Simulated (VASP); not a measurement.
Input of a VASP 6.6.1 run:

The input INCAR:

```
PREC = Accurate
ENCUT = 520
EDIFF = 1E-6
ISMEAR = 0
SIGMA = 0.15
LREAL = False
LASPH = True
NELM = 60
ALGO = Fast
ISIF = 2
LWAVE = False
LCHARG = False
GGA = PE
NBANDS = 21
```

The input KPOINTS:

```
Automatic mesh
0
Gamma
  18 18 18
```

File POSCAR:

```
Sn
1.0
   -2.7667780984      2.7667780984      1.8060009511
    2.7667780984     -2.7667780984      1.8060009511
    2.7667780984      2.7667780984     -1.8060009511
Sn
2
Direct
    0.7500000000      0.2500000000      0.5000000000
    0.0000000000      0.0000000000      0.0000000000
```

Potentials or basis: VASP PAW PBE potentials, release 64 (Sn_d).

The run is started by

```console
$ cat potpaw_PBE.64/Sn_d/POTCAR > POTCAR
$ mpirun -np 1 vasp_std > vasp.out
```

What does it give for the band gap on the k mesh?

Zero (bands 14 and 15 overlap by 5.06 eV).

What does it give for the pressure?

3.7 GPa.

Stress tensor (GPa, compression positive):
```
 6.25  0.00  0.00
 0.00  6.25  0.00
 0.00  0.00 -1.43
```

Caveat: the stress differs along the axes, from -1 to 6 GPa; spin-orbit coupling is left out, which moves the levels of the heavy elements.

Run time: the PBE single point behind this (2 atoms in its input) took 2.6 min of wall time on one MPI rank of Intel Xeon 6975P-C (Granite Rapids). The host was shared with other jobs.
